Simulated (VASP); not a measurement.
HfZrSe3:

```
Zr Hf Se
1.0
     3.70000    0.00000    0.00000
    -1.85000    3.20429    0.00000
     0.00000    0.00000    9.74000
Zr Hf Se
1 1 3
Cartesian
  0.0000 2.1362 4.6752
  0.0000 0.0000 1.5097
  0.0000 2.1362 0.0000
  1.8500 1.0681 3.0194
  1.8500 1.0681 6.3310
```

| Item | Value |
| --- | --- |
| Program | VASP 6.6.1 |
| Task | relaxation of cell and atoms |
| Functional | PBE |
| Potentials or basis | VASP PAW PBE potentials, release 64 (Zr_sv, Hf_pv, Se) |
| Cutoff | 500 eV |
| k mesh | 4 × 4 × 2 |
| Occupations | gaussian, width 0.15 eV |
| Spin | no spin polarisation |

At the start: pressure 5.6 GPa; volume 23.10 Å³/atom.

Problem. Where does the relaxation end?

Solution. Over 6 steps the energy falls by 32.5 meV/atom and the volume is 24.48 Å³/atom (+6.0 %); space group P3m1 (No. 156, to 0.1 Å) before and after.

The path:
| step | energy change (eV) | largest force (eV/Å) | pressure (GPa) | volume (Å³) |
| --- | --- | --- | --- | --- |
| 1 | 0.0000 | 1.0251 | 5.64 | 115.48 |
| 2 | -0.0011 | 0.9880 | -5.12 | 129.60 |
| 3 | -0.1330 | 0.5534 | -0.39 | 122.25 |
| 4 | -0.1556 | 0.1765 | -0.14 | 122.36 |
| 5 | -0.1583 | 0.0460 | 0.00 | 122.42 |
| 6 | -0.1623 | 0.0232 | -0.02 | 122.42 |

Final structure:
```
CELL_PARAMETERS angstrom
3.76078 0.00000 0.00000
-1.88039 3.25693 0.00000
0.00000 0.00000 9.99474
ATOMIC_POSITIONS crystal
Zr 0.33333 0.66667 0.48522
Hf 0.00000 0.00000 0.15277
Se 0.33333 0.66667 0.99645
Se 0.66667 0.33333 0.31454
Se 0.66667 0.33333 0.64601
```

Caveat: the k points lie up to 0.48 Å⁻¹ apart in the final cell; this functional lacks dispersion, which binds layers or chains, so the pressure and a relaxed spacing across them are unreliable.

Timing: the PBE cell relaxation behind this (5 atoms in its input) took 4.7 min (wall time) on one MPI rank of Intel Xeon 8481C. Command: `mpirun -np 1 vasp_std > vasp.out`. The host was shared with other jobs.
